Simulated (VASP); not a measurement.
# LiTi8O16 (a cell with a defect) in VASP: further runs

The runs below take LiTi8O16 (a cell with a defect) through single point, relaxation of the atoms, with PBE.

Program: VASP 6.6.1. These are calculated values, not measurements. Logs are shortened: lines on timing, memory, paths and dates and some standing lists are left out, and cuts for length are marked.

## 1. The cell of the first run

The cell holds a defect, 25 atoms: a = 7.597 Å, b = 7.597 Å, c = 5.545 Å, α = 110.03°, β = 110.03°, γ = 90.00°.

## 2. Single point, PBE

INCAR reads:

```
PREC = Accurate
ENCUT = 520
EDIFF = 1E-6
ISMEAR = -1
SIGMA = 0.01
LREAL = Auto
LASPH = True
NELM = 60
ALGO = Normal
ISIF = 2
LWAVE = False
LCHARG = False
GGA = PE
NELECT = 194.0
NBANDS = 116
```

KPOINTS reads:

```
Automatic mesh
0
Gamma
  1 1 1
```

POSCAR reads:

```
LiTi8O16
1.0
    0.0000000000     -7.5970067500      0.0000000000
    7.5970067500      0.0000000000      0.0000000000
   -1.8992516900      1.8992516900      4.8515712600
Ti O Li
8 16 1
Direct
   -0.0012422029      0.0108146509      0.0029732636
    0.3769705665      0.1122052364      0.4769304368
   -0.0028862797      0.5199189686      0.0063824683
    0.3688308534      0.6109385757      0.4867730212
    0.5020761608      0.0066644646     -0.0155735113
    0.8621282541      0.1095959492      0.4867565317
    0.5109944248      0.5201261792      0.0060155769
    0.8722207245      0.6130649721      0.4969998111
    0.4726426268      0.2265388571      0.8979853673
    0.1021366498      0.1194941439      0.4167208708
    0.2711074152      0.0065071501      0.0728702066
    0.3834466668      0.3997658573      0.5834592235
    0.4877847859      0.7277144134      0.9026477744
    0.0991991695      0.6294831528      0.4092494768
    0.2708854482      0.5032343269      0.0793831481
    0.3956816863      0.8998792112      0.5768679568
    0.9914775288      0.2262212652      0.9065009590
    0.5988214263      0.1294547247      0.3976183996
    0.7723662501      0.0080819482      0.0836116751
    0.8918615335      0.4014494379      0.5920927151
    0.9843626463      0.7306747053      0.9099524182
    0.5997085837      0.6173644848      0.4049137681
    0.7727030140      0.4969950847      0.0844237832
    0.8776996228      0.9007501486      0.5868900707
    0.2152372595      0.2494045320      0.8450454049
```

Potentials or basis: VASP PAW PBE potentials, release 64 (Ti_sv, O, Li_sv).

Launch:

```bash
$ cat potpaw_PBE.64/Ti_sv/POTCAR potpaw_PBE.64/O/POTCAR potpaw_PBE.64/Li_sv/POTCAR > POTCAR
$ mpirun -np 1 vasp_gam > vasp.out
```

OUTCAR:

```text
PREC = Accurate
   ENCUT = 520
   EDIFF = 1E-6
   ISMEAR = -1
   LREAL = Auto
   LASPH = True
   NELM = 60
   ISIF = 2
   GGA = PE
   NELECT = 194.0

 ion  position               nearest neighbor table
   1  0.999  0.011  0.003-  17 1.88  19 1.92  11 1.97  21 2.00  10 2.01  24 2.02
   2  0.377  0.112  0.477-  16 1.87  18 1.90  11 1.96  10 2.00   9 2.05  12 2.05  25 2.65
   3  0.997  0.520  0.006-  21 1.85  23 1.92  14 1.96  15 1.99  20 2.01  17 2.10  25 2.74
   4  0.369  0.611  0.487-  12 1.85  14 1.96  22 1.96  15 1.98  13 2.02  16 2.07
   5  0.502  0.007  0.984-   9 1.88  19 1.93  11 1.98  16 1.98  13 2.00  18 2.01
   6  0.862  0.110  0.487-  24 1.84  18 1.91  19 1.96  10 2.00  17 2.05  20 2.08  25 2.68
   7  0.511  0.520  0.006-  13 1.84  23 1.91  22 1.94  15 2.01  12 2.06   9 2.09  25 2.73
   8  0.872  0.613  0.497-  20 1.85  22 1.96  14 1.96  23 2.00  21 2.01  24 2.07
   9  0.473  0.227  0.898-   5 1.88  25 1.89   2 2.05   7 2.09
  10  0.102  0.119  0.417-   6 2.00   2 2.00   1 2.01  25 2.09
  11  0.271  0.007  0.073-   2 1.96   1 1.97   5 1.98
  12  0.383  0.400  0.583-   4 1.85   2 2.05   7 2.06
  13  0.488  0.728  0.903-   7 1.84   5 2.00   4 2.02
  14  0.099  0.629  0.409-   3 1.96   4 1.96   8 1.96
  15  0.271  0.503  0.079-  25 1.87   4 1.98   3 1.99   7 2.01
  16  0.396  0.900  0.577-   2 1.87   5 1.98   4 2.07
  17  0.991  0.226  0.907-  25 1.86   1 1.88   6 2.05   3 2.10
  18  0.599  0.129  0.398-   2 1.90   6 1.91   5 2.01
  19  0.772  0.008  0.084-   1 1.92   5 1.93   6 1.96
  20  0.892  0.401  0.592-   8 1.85   3 2.01   6 2.08
  21  0.984  0.731  0.910-   3 1.85   1 2.00   8 2.01
  22  0.600  0.617  0.405-   7 1.94   8 1.96   4 1.96
  23  0.773  0.497  0.084-   7 1.91   3 1.92   8 2.00
  24  0.878  0.901  0.587-   6 1.84   1 2.02   8 2.07
  25  0.215  0.249  0.845-  17 1.86  15 1.87   9 1.89  10 2.09   2 2.65   6 2.68   7 2.73   3 2.74

  LATTYP: Found a base centered monoclinic cell.
 ALAT       =    10.7437899793
 B/A-ratio  =     1.0000000000
 C/A-ratio  =     0.5161543360
 COS(beta)  =    -0.4843512549

  Lattice vectors:

 A1 = (   0.0000000000,  -7.5970067500,   0.0000000000)
 A2 = (   7.5970067500,   0.0000000000,   0.0000000000)
 A3 = (  -1.8992516900,   1.8992516900,   4.8515712600)

Analysis of symmetry for initial positions (statically):
=====================================================================
 Subroutine PRICEL returns:
 Original cell was already a primitive cell.

 Routine SETGRP: Setting up the symmetry group for a
 base centered monoclinic supercell.

 Subroutine GETGRP returns: Found  1 space group operations
 (whereof  1 operations were pure point group operations)
 out of a pool of  4 trial point group operations.

The static configuration has the point symmetry C_1 .

Analysis of symmetry for dynamics (positions and initial velocities):
=====================================================================
 Subroutine PRICEL returns:
 Original cell was already a primitive cell.

 Routine SETGRP: Setting up the symmetry group for a
 base centered monoclinic supercell.

 Subroutine GETGRP returns: Found  1 space group operations
 (whereof  1 operations were pure point group operations)
 out of a pool of  4 trial point group operations.

The dynamic configuration has the point symmetry C_1 .

 Subroutine INISYM returns: Found  1 space group operations
 (whereof  1 operations are pure point group operations),
 and found     1 'primitive' translations

----------------------------------------------------------------------------------------

                                     Primitive cell

  volume of cell :     280.0061

  direct lattice vectors                    reciprocal lattice vectors
     0.000000000 -7.597006750  0.000000000     0.000000000 -0.131630790  0.051529698
     7.597006750  0.000000000  0.000000000     0.131630790  0.000000000  0.051529698
    -1.899251690  1.899251690  4.851571260     0.000000000  0.000000000  0.206118790

  length of vectors
     7.597006750  7.597006750  5.545453783     0.141357613  0.141357613  0.206118790

  position of ions in fractional coordinates (direct lattice)
     0.998757797  0.010814651  0.002973264
     0.376970566  0.112205236  0.476930437
     0.997113720  0.519918969  0.006382468
     0.368830853  0.610938576  0.486773021
     0.502076161  0.006664465  0.984426489
     0.862128254  0.109595949  0.486756532
[... 17 lines left out ...]
     0.877699623  0.900750149  0.586890071
     0.215237260  0.249404532  0.845045405

  ion indices of the primitive-cell ions
   primitive index   ion index
                 1           1
                 2           2
                 3           3
                 4           4
                 5           5
                 6           6
[... 17 lines left out ...]
                24          24
                25          25

----------------------------------------------------------------------------------------

 KPOINTS: Automatic mesh

Automatic generation of k-mesh.
 Grid dimensions read from file:
 generate k-points for:    1    1    1

 Generating k-lattice:

  Cartesian coordinates                     Fractional coordinates (reciprocal lattice)
     0.000000000 -0.131630790  0.051529698     1.000000000  0.000000000  0.000000000
     0.131630790  0.000000000  0.051529698     0.000000000  1.000000000  0.000000000
     0.000000000  0.000000000  0.206118790     0.000000000  0.000000000  1.000000000

  Length of vectors
     0.141357613  0.141357613  0.206118790

  Shift w.r.t. Gamma in fractional coordinates (k-lattice)
     0.000000000  0.000000000  0.000000000

 Subroutine IBZKPT returns following result:
 ===========================================

 Found      1 irreducible k-points:

 Following reciprocal coordinates:
            Coordinates               Weight
  0.000000  0.000000  0.000000      1.000000
   k-points           NKPTS =      1   k-points in BZ     NKDIM =      1   number of bands    NBANDS=    116
   number of dos      NEDOS =    301   number of ions     NIONS =     25
   total plane-waves  NPLWV = 151200
   dimension x,y,z NGX =    60 NGY =   60 NGZ =   42
   dimension x,y,z NGXF=   120 NGYF=  120 NGZF=   84
   ions per type =               8  16   1
   NGX,Y,Z   is equivalent  to a cutoff of  13.13, 13.13, 12.59 a.u.
   NGXF,Y,Z  is equivalent  to a cutoff of  26.26, 26.26, 25.18 a.u.
 SYSTEM =  unknown system
   PREC   = accura    normal or accurate (medium, high low for compatibility)
   ISTART =      0    job   : 0-new  1-cont  2-samecut
   ICHARG =      2    charge: 1-file 2-atom 10-const
   ISPIN  =      1    spin polarized calculation?
   LNONCOLLINEAR =      F non collinear calculations
   LSORBIT =      F    spin-orbit coupling
   LASPH  =      T    aspherical Exc in radial PAW
   ENCUT  =  520.0 eV  38.22 Ry    6.18 a.u.  14.13 14.13 10.31*2*pi/ulx,y,z
   NELM   =     60;   NELMIN=  2; NELMDL= -5     # of ELM steps
   EDIFF  = 0.1E-05   stopping-criterion for ELM
   LREAL  =      T    real-space projection
   EDIFFG = 0.1E-04   stopping-criterion for IOM
   NSW    =      0    number of steps for IOM
   IBRION =     -1    ionic relax: 0-MD 1-quasi-New 2-CG
   NFREE  =      0    steps in history (QN), initial steepest desc. (CG)
   ISIF   =      2    stress and relaxation
   ISYM   =      2    0-nonsym 1-usesym 2-fastsym
   POTIM  = 0.5000    time-step for ionic-motion
   TEBEG  =    0.0;   TEEND  =   0.0 temperature during run
   PSTRESS=    0.0 pullay stress
   NELECT =     194.0000    total number of electrons
   NUPDOWN=      -1.0000    fix difference up-down
   EMIN   =  10.00;   EMAX   =-10.00  energy-range for DOS
   EFERMI =   0.00;   METHOD = LEGACY
   ISMEAR =    -1;   SIGMA  =   0.01  broadening in eV -4-tet -1-fermi 0-gaus
   EFERMI_NEDOS =   21; number of points for ismear=-14 and -15
   IALGO  =     38    algorithm
   IMIX   =      4    mixing-type and parameters
     AMIX     =   0.40;   BMIX     =  1.00
     AMIX_MAG =   1.60;   BMIX_MAG =  1.00
  volume/ion in A,a.u.               =      11.20        75.58
  Fermi-wavevector in a.u.,A,eV,Ry     =   1.448615  2.737485 28.551621  2.098485
  Thomas-Fermi vector in A             =   2.566436
   LORBIT       =      0    0 simple, 1 ext, 2 COOP (PROOUT), +10 PAW based schemes
   GGA     = PE    functional components
   LHFCALC =     F    Hartree Fock is set to
   AEXX    =    0.0000 exact exchange contribution
   IVDW    =     0    specifies the selected vdW correction
   LEPSILON=     F    determine dielectric tensor
   LRPA    =     F    only Hartree local field effects (RPA)
 non-spin polarized calculation
  energy-cutoff  :      520.00
  volume of cell :      280.01
 maximum number of plane-waves:      3769
 NGX is ok and might be reduce to    60

 number of electron     194.0000017 magnetization

 Free energy of the ion-electron system (eV)
  ---------------------------------------------------
  ext. energy  EPLUGINS =         0.00000000
  ---------------------------------------------------
  free energy    TOTEN  =      -225.33918903 eV

  energy without entropy =     -225.33918903  energy(sigma->0) =     -225.33918903

 E-fermi :   3.6649     XC(G=0): -10.6577

 val. band max:        3.3146121863   @ k =   0.0000   0.0000   0.0000
 cond. band min:       5.9471923262   @ k =   0.0000   0.0000   0.0000
 fundamental gap:      2.6325801400
 Fermi energy:         3.6649110739

 k-point     1 :       0.0000    0.0000    0.0000
  band No.  band energies     occupation
      1     -52.9938      2.00000
      2     -52.9865      2.00000
      3     -52.9355      2.00000
      4     -52.9100      2.00000
      5     -52.8990      2.00000
      6     -52.8967      2.00000
[... 101 lines left out ...]
    108       7.1028      0.00000
    109       7.1495      0.00000
 [bands above 109 left out]

------------------------ aborting loop because EDIFF is reached ----------------------------------------

  FORCE on cell =-STRESS in cart. coord.  units (eV):
  Direction    XX          YY          ZZ          XY          YZ          ZX
  --------------------------------------------------------------------------------------
  -------------------------------------------------------------------------------------
  Total      -11.9188558     -8.1153390     -0.0696783     -0.5547833     -2.0590851      0.5047498
  in kB      -68.1989532    -46.4354663     -0.3986950     -3.1744357    -11.7819572      2.8881470
  external PRESSURE =     -38.3443715 kB  Pullay stress =       0.0000000 kB

 VOLUME and BASIS-vectors are now :
 -----------------------------------------------------------------------------
  energy-cutoff  :      520.00
  volume of cell :      280.01
      direct lattice vectors                 reciprocal lattice vectors
     0.000000000 -7.597006750  0.000000000     0.000000000 -0.131630790  0.051529698
     7.597006750  0.000000000  0.000000000     0.131630790  0.000000000  0.051529698
    -1.899251690  1.899251690  4.851571260     0.000000000  0.000000000  0.206118790

 POSITION                                       TOTAL-FORCE (eV/Angst)
 -----------------------------------------------------------------------------------
      0.07651     -7.58192      0.01443        -0.043589      0.009074      0.000750
     -0.05339     -1.95804      2.31386         0.069031      0.032167      0.003751
      3.93771     -7.56296      0.03096        -0.028970     -0.026584     -0.008047
      3.71680     -1.87751      2.36161         0.053023      0.012794     -0.017470
     -1.81904     -1.94460      4.77602        -0.026747      0.000728      0.001092
     -0.09187     -5.62512      2.36153         0.060633     -0.018283      0.008806
[... 17 lines left out ...]
      5.72835     -5.55324      2.84734        -0.057188      0.010231     -0.001255
      0.28977     -0.03020      4.09980        -0.213263     -0.018166      0.127433
 -----------------------------------------------------------------------------------
    total drift:                               -0.005182      0.012935      0.021809

  FREE ENERGIE OF THE ION-ELECTRON SYSTEM (eV)
  ---------------------------------------------------
  free  energy   TOTEN  =      -225.3391890269 eV

  energy  without entropy=     -225.3391890269  energy(sigma->0) =     -225.33918903
```

It took 93 s on 1 thread of Intel Xeon Platinum 8259CL at 2.50GHz (Skylake/Cascade Lake), shared host; peak memory 0.36 GiB.

Results:

```
Free energy   : -225.3392 eV
Largest force : 0.249 eV/Å
```

Forces on the atoms (eV/Å):
```
Ti  -0.044  0.009  0.001
Ti   0.069  0.032  0.004
Ti  -0.029 -0.027 -0.008
Ti   0.053  0.013 -0.017
Ti  -0.027  0.001  0.001
Ti   0.061 -0.018  0.009
Ti  -0.041  0.016 -0.024
Ti   0.046 -0.004 -0.020
O    0.043 -0.041  0.019
O    0.024 -0.008  0.052
O    0.033  0.009 -0.037
O   -0.047 -0.029 -0.016
O    0.063  0.013  0.001
O    0.019 -0.003  0.013
O   -0.017 -0.004 -0.040
O   -0.043  0.002 -0.032
O    0.056  0.039  0.018
O    0.013 -0.010  0.008
O   -0.025 -0.004 -0.018
O   -0.050  0.050 -0.020
O    0.069 -0.032  0.001
O    0.037  0.008  0.014
O    0.005 -0.003 -0.033
O   -0.057  0.010 -0.001
Li  -0.213 -0.018  0.127
```

Levels at points of the mesh, in eV from the Fermi level:
| k point | band 94 | band 95 | band 96 | band 97 | band 98 | band 99 | band 100 | band 101 |
| --- | --- | --- | --- | --- | --- | --- | --- | --- |
| (0.00, 0.00, 0.00) | -0.92 | -0.88 | -0.59 | -0.35 | 2.28 | 2.55 | 2.68 | 2.96 |

Caveat: the k points lie up to 1.28 Å⁻¹ apart, too coarse for converged energies, forces and pressures; the cell carries a net charge on a neutralising background, which shifts energy and pressure; the cell is charged against a uniform background, so pressure and absolute levels hang on convention; the cutoff is under 1.25 times the usual one of these potentials, so pressure, stress and relaxed cells hold a basis-set (Pulay) error.

## 3. Single point, PBE

INCAR reads:

```
PREC = Accurate ; ENCUT = 520
EDIFF = 1E-6 ; ISMEAR = -1
SIGMA = 0.01 ; LREAL = Auto
LASPH = T ; NELM = 80
ALGO = Normal ; ISIF = 2
LWAVE = F ; LCHARG = F
GGA = PE ; NBANDS = 116
NELECT = 194.0
```

KPOINTS is that of step 2.

POSCAR reads:

```
LiTi8O16
1.0
    0.0000000000     -7.5970067500      0.0000000000
    7.5970067500      0.0000000000      0.0000000000
   -1.8992516900      1.8992516900      4.8515712600
Ti O Li
8 16 1
Direct
    0.0025684382      0.0132436952     -0.0022969878
    0.3736778525      0.1033301923      0.4778577652
   -0.0058670548      0.5121594692      0.0080831545
    0.3718119905      0.6123722612      0.4809021397
    0.4992630226      0.0111365641     -0.0122424256
    0.8599515904      0.1033547900      0.4782862862
    0.5094141045      0.5150267098     -0.0015561969
    0.8689154771      0.6167393158      0.5001268393
    0.4786474586      0.2224219392      0.8924183049
    0.1002218745      0.1206200399      0.4051965631
    0.2718106634     -0.0056733602      0.0751424601
    0.3797038982      0.3977749628      0.5780271689
    0.4929400325      0.7231921643      0.8979387845
    0.0998720330      0.6182347421      0.4114596886
    0.2689081339      0.5040415303      0.0679388145
    0.3872877254      0.8930947000      0.5746971137
    0.9874938763      0.2242273437      0.9010204665
    0.5984427818      0.1266451228      0.4003002112
    0.7713457835      0.0062616930      0.0795198049
    0.8988172947      0.3973149102      0.5864188832
    0.9752311526      0.7238442495      0.9075698911
    0.5988789335      0.6162738108      0.4011207701
    0.7722209565      0.4937782659      0.0867051059
    0.8837053146      0.8961119115      0.5819819701
    0.1566840035      0.3736986850      0.6418514401
```

Potentials or basis: VASP PAW PBE potentials, release 64 (Ti_sv, O, Li_sv).

Launch:

```bash
$ cat potpaw_PBE.64/Ti_sv/POTCAR potpaw_PBE.64/O/POTCAR potpaw_PBE.64/Li_sv/POTCAR > POTCAR
$ mpirun -np 1 vasp_gam > vasp.out
```

Run time: 88 s. Hardware: 1 thread of Intel Xeon Platinum 8259CL at 2.50GHz (Skylake/Cascade Lake), shared host; peak memory 0.37 GiB.

The run converged. Its results:

- Free energy: -225.3337 eV
- Largest force: 0.238 eV/Å

Forces on the atoms (eV/Å):
```
Ti  -0.059  0.001  0.015
Ti   0.048  0.017  0.020
Ti  -0.076 -0.032 -0.007
Ti   0.055 -0.016  0.014
Ti  -0.053  0.012  0.010
Ti   0.042 -0.015  0.034
Ti  -0.093  0.014 -0.019
Ti   0.042  0.008 -0.006
O    0.056 -0.052  0.020
O    0.007  0.000  0.027
O   -0.018  0.000 -0.020
O   -0.065 -0.034 -0.021
O    0.067 -0.017 -0.003
O   -0.035 -0.011  0.041
O   -0.018 -0.002 -0.051
O   -0.073  0.037 -0.011
O    0.039  0.026  0.021
O    0.007  0.005  0.032
O   -0.033 -0.020 -0.020
O   -0.054  0.038 -0.013
O    0.062  0.000  0.031
O    0.013  0.016  0.026
O   -0.004  0.015 -0.001
O   -0.061 -0.011  0.004
Li   0.203  0.020 -0.123
```

Levels at points of the mesh, in eV from the Fermi level:
| k point | band 93 | band 94 | band 95 | band 96 | band 97 | band 98 | band 99 | band 100 | band 101 | band 102 |
| --- | --- | --- | --- | --- | --- | --- | --- | --- | --- | --- |
| (0.00, 0.00, 0.00) | -0.99 | -0.94 | -0.90 | -0.61 | -0.37 | 2.28 | 2.54 | 2.66 | 2.94 | 3.00 |

Caveat: the k points lie up to 1.28 Å⁻¹ apart, too coarse for converged energies, forces and pressures; the cell carries a net charge on a neutralising background, which shifts energy and pressure; the cell is charged against a uniform background, so pressure and absolute levels hang on convention; the cutoff is under 1.25 times the usual one of these potentials, so pressure, stress and relaxed cells hold a basis-set (Pulay) error.

[end of part 1 of 2]
